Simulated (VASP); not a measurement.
## NCl4O: single point with r2SCAN

NCl4O:

```
O Cl N
1.0
     8.13111    0.00000    0.00000
     0.01703    8.13404    0.00000
    -0.01183   -0.00624    3.98499
O Cl N
1 4 1
Direct
  0.00000 0.00000 0.00000
  0.07500 0.26800 0.07000
  0.74100 0.07100 0.06200
  0.26600 0.93800 0.06100
  0.93400 0.74000 0.06000
  0.01300 0.00300 0.61100
```

- Program: VASP 6.6.1
- Task: single point
- Functional: r2SCAN
- Potentials or basis: VASP PAW PBE potentials, release 64 (O, Cl, N)
- Cutoff: 660 eV
- k mesh: 3 × 3 × 5, shifted
- Occupations: gaussian, width 0.146 eV
- Spin: no spin polarisation
- Dipole correction: no
- Further INCAR settings: ALGO = Normal; EDIFF = 1e-06; NBANDS = 28

| Property | Result |
| --- | --- |
| Pressure | -2.1 GPa |
| Largest force | 5.374 eV/Å |
| Band gap on the k mesh | zero (an odd number of electrons rules out a gap without spin polarisation) |

Forces in eV/Å, atoms in the order of the input:
```
O   -0.139 -0.038 -5.155
Cl  -0.074 -0.070 -0.024
Cl   0.294 -0.087 -0.059
Cl  -0.003  0.018 -0.134
Cl   0.081  0.147  0.000
N   -0.159  0.030  5.372
```

Stress tensor (GPa, compression positive):
```
-0.79 -0.01  0.25
-0.01 -0.72  0.08
 0.25  0.08 -4.75
```

Levels at points of the mesh, in eV from the Fermi level:
| k point | band 15 | band 16 | band 17 | band 18 | band 19 | band 20 | band 21 | band 22 | band 23 | band 24 |
| --- | --- | --- | --- | --- | --- | --- | --- | --- | --- | --- |
| (0.50, 0.50, 0.50) | -1.07 | -0.89 | -0.81 | -0.53 | -0.03 | 0.00 | 0.01 | 1.15 | 1.19 | 3.95 |

It took 40 min on 1 thread of Intel Xeon 8259CL, on a shared host, peak memory 0.58 GiB.

Caveat: the PAW data sets were made with another functional, which shifts forces and pressure a little; an odd number of electrons without spin polarisation forces a metal; a magnetic or distorted state may lie lower.
